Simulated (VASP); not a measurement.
A run of VASP 6.6.1 is set up as follows.

INCAR

```
SYSTEM = MgGeSb2
PREC = Accurate ; ENCUT = 520
EDIFF = 1E-6 ; ISMEAR = -1
SIGMA = 0.19 ; LREAL = Auto
LASPH = .TRUE. ; NELM = 80
ALGO = Normal ; ISIF = 2
LWAVE = .FALSE. ; LCHARG = .FALSE.
GGA = PS ; NBANDS = 66
```

The input KPOINTS:

```
regular mesh
0
G
  2 2 2
  0 0 0
```

Contents of POSCAR:

```
MgGeSb2
1.0
    8.8048220533      0.0000000000      0.0000000000
    0.0000000000      8.8048220533      0.0000000000
    0.0000000000      0.0000000000      6.4951829317
Mg Sb Ge
4 8 4
Direct
    0.0089115941      0.0011657249      0.0005246965
    0.0258481090      0.4907388217      0.0219100834
    0.4969129386     -0.0073752768     -0.0107573568
    0.5195716588      0.4901828764      0.0021280386
   -0.0043187698      0.2556212932      0.2730240270
    0.2478622494     -0.0096427843      0.7374206470
    0.0048404158      0.7542216026      0.2807174208
    0.2458481258      0.5078505815      0.7447134362
    0.4943217448      0.2514358594      0.2550744171
    0.7376358046      0.0009988845      0.7362211427
    0.5000099915      0.7442154947      0.2593811472
    0.7495740357      0.4988650507      0.7219933679
    0.2639546814      0.2566524328      0.4983738001
    0.2583905712      0.7401388649      0.5175507811
    0.7532817767      0.2648753133      0.4937372871
    0.7458532336      0.7599927585      0.4861863066
```

Potentials or basis: VASP PAW PBE potentials, release 64 (Mg, Sb, Ge_d).

Run with:

```console
$ cat potpaw_PBE.64/Mg/POTCAR potpaw_PBE.64/Sb/POTCAR potpaw_PBE.64/Ge_d/POTCAR > POTCAR
$ mpirun -np 1 vasp_std > vasp.out
```

Task: Predict the largest force.

Result: 1.361 eV/Å.

Task: Estimate the pressure.

Result: 0.7 GPa.

Stress tensor (GPa, compression positive):
```
 0.62  0.13 -1.59
 0.13  0.61 -0.21
-1.59 -0.21  0.89
```

Caveat: the k points lie up to 0.48 Å⁻¹ apart; the atoms stand as in a frame of molecular dynamics; the PAW data sets were made with another functional, which shifts forces and pressure a little.

Timing: the PBEsol single point behind this (16 atoms in its input) took 5.3 min of wall time on one MPI rank of Intel Xeon Platinum 8559C (Emerald Rapids). The host was shared with other jobs.
